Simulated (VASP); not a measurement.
# ZrB2: relaxation of shape and atoms at fixed volume with PBEsol

ZrB2:

```
CELL_PARAMETERS angstrom
3.06047 0.00000 0.00000
-1.53024 2.65045 0.00000
0.00000 0.00000 3.39120
ATOMIC_POSITIONS crystal
Zr 0.00000 0.00000 0.00000
B 0.33333 0.66667 0.50000
B 0.66667 0.33333 0.50000
```

```
Program                : VASP 6.6.1
Task                   : relaxation of shape and atoms at fixed volume
Functional             : PBEsol
Potentials or basis    : VASP PAW PBE potentials, release 64 (Zr_sv, B)
Cutoff                 : 600 eV
k mesh                 : 18 × 18 × 12
Occupations            : gaussian, width 0.1 eV
Spin                   : no spin polarisation
Dipole correction      : no
Further INCAR settings : ALGO = Fast; EDIFF = 1e-06; IBRION = 2; EDIFFG = -0.01; NSW = 50; ISIF = 4
```

```json
{
  "Energy gained by relaxing": "0.0 meV/atom",
  "Ionic steps": "2",
  "Pressure after relaxing": "28.8 GPa",
  "Band gap on the k mesh": "zero (bands 9 and 10 overlap by 1.32 eV)"
}
```

Final structure:
```yaml
crystal:
  lattice:
    - [3.06182, 0.00000, 0.00000]
    - [-1.53091, 2.65161, 0.00000]
    - [0.00000, 0.00000, 3.38821]
  atoms:
    - { symbol: Zr, position: [0.00000, 0.00000, 0.00000] }
    - { symbol: B, position: [0.33333, 0.66667, 0.50000] }
    - { symbol: B, position: [0.66667, 0.33333, 0.50000] }
```

Levels at points of the mesh, in eV from the Fermi level:
| k point | band 5 | band 6 | band 7 | band 8 | band 9 | band 10 | band 11 | band 12 | band 13 |
| --- | --- | --- | --- | --- | --- | --- | --- | --- | --- |
| (0.00, 0.00, 0.00) | -13.22 | -2.94 | -2.94 | -2.91 | -2.21 | 3.88 | 3.89 | 4.81 | 4.81 |
| (0.50, 0.00, 0.00) | -9.48 | -8.49 | -4.29 | -3.20 | -3.09 | 2.46 | 2.59 | 5.61 | 5.78 |
| (0.00, 0.00, 0.50) | -10.64 | -7.29 | -1.05 | -1.05 | 0.24 | 0.24 | 0.82 | 0.82 | 2.20 |
| (0.50, 0.00, 0.50) | -10.48 | -7.05 | -5.09 | -4.56 | -1.71 | 4.40 | 4.63 | 6.09 | 7.41 |

Wall time 2.3 min on 1 thread of Oxide Virtual Turin-like Processor, with other jobs on the host, peak memory 0.21 GiB.

Caveat: the PAW data sets were made with another functional, which shifts forces and pressure a little.
